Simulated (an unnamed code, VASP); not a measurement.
# Two plane-wave programs on GaN

Contents of INCAR:

```
SYSTEM = GaN
PREC     = Accurate       ! precision mode
ENCUT    = 520            ! plane-wave cutoff, eV
EDIFF    = 1E-6           ! SCF threshold, eV
ISMEAR   = 0              ! smearing method
SIGMA    = 0.04           ! smearing width, eV
LREAL    = .False.        ! projectors in reciprocal space
LASPH    = .True.         ! aspherical terms in the spheres
NELM     = 120            ! most SCF steps
ALGO     = Normal         ! electronic algorithm
ISIF     = 2              ! what is computed and relaxed
LWAVE    = .False.        ! write WAVECAR
LCHARG   = .False.        ! write CHGCAR
LDIPOL   = .True.       
IDIPOL   = 3            
DIPOL    = 0.5 0.5 0.641
GGA      = PS             ! functional
IVDW     = 12             ! dispersion correction
NBANDS   = 16             ! bands
GGA_COMPAT= .False.      
NELMDL   = -8
```

KPOINTS

```
Automatic mesh
0
Gamma
  12 12 1
  0 0 0
```

File POSCAR:

```
GaN
1.0
    3.1512734895      0.0000000000      0.0000000000
   -1.5756367447      2.7290828962      0.0000000000
    0.0000000000      0.0000000000     21.3400000000
Ga N
1 1
Direct
    0.3333333333      0.6666666667      0.6404832492
    0.0000000000      0.0000000000      0.6419198544
```

Input for the unnamed code:

```yaml
crystal:
  lattice:
    - [3.1512734895, 0.0, 0.0]
    - [-1.5756367447, 2.7290828962, 0.0]
    - [0.0, 0.0, 21.34]
  atoms:
    - { symbol: Ga, position: [0.3333333333, 0.6666666667, 0.6404832492] }
    - { symbol: "N", position: [0.0, 0.0, 0.6419198544] }
basis:
  ecutwfc: 420
kpoints:
  mp_grid: { grid: [12, 12, 1] }
hamiltonian:
  xc: pbesol
  dispersion: d3bj
  pseudopotentials: { kind: paw, paw: { folder: soft_1 } }
scf:
  occupations: { method: gaussian, width: 0.04 }
  n_extra_bands: 6
  max_iter: 160
output:
  forces: true
  eigenvalues: true
  write_density: true
  write_potential: true
  elf: true
  volumetric_format: npy
efield:
  axis: 3
  dipole_correction: true
```

Alike in both runs: task single point; functional PBEsol; dispersion D3(BJ); k mesh 12 × 12 × 1; occupations gaussian, width 0.04 eV; no spin polarisation.

|  | VASP | unnamed code |
| --- | --- | --- |
| version | VASP 6.6.1 | unnamed code |
| potentials or method | VASP PAW PBE potentials, release 64 (Ga_d, N), cutoff 520 eV | scalar-relativistic, plane waves, PAW |
| valence electrons in the cell | 18 | 18 |

```tsv
	VASP	unnamed code	unnamed code less VASP
gap on the k mesh at the Fermi level (eV)	2.50	2.50	-0.006
least direct gap on the mesh (eV)	2.68	2.66	-0.020
rms of the force components (eV/Å)	0.064	0.061	-0.0024
```

VASP's potentials were made for PBE, not for PBEsol, and the unnamed code warns of the same on its side. Atom by atom the forces differ by 0.002 eV/Å (rms over components). The unnamed code's warnings: xc potential rough in thin density.

Cost of the runs:

|  | unnamed code | VASP |
| --- | --- | --- |
| wall time | 4.6 s | not given |
| run on | 2 threads | 1 core |
| processor | Intel Xeon Platinum 8259CL (Skylake/Cascade Lake) | Intel Xeon Platinum 8559C (Emerald Rapids) |
| launch command | `dft run input.yaml --threads 2 --pin off --max-ram 5120MiB --backend cpu --events-out ev --progress --plain --runs-dir out` | `mpirun -np 1 vasp_std > vasp.out` |

Each run was timed once on a host shared with other jobs, which can slow it. A time includes anything else that the run computed. The unnamed code was a development build.
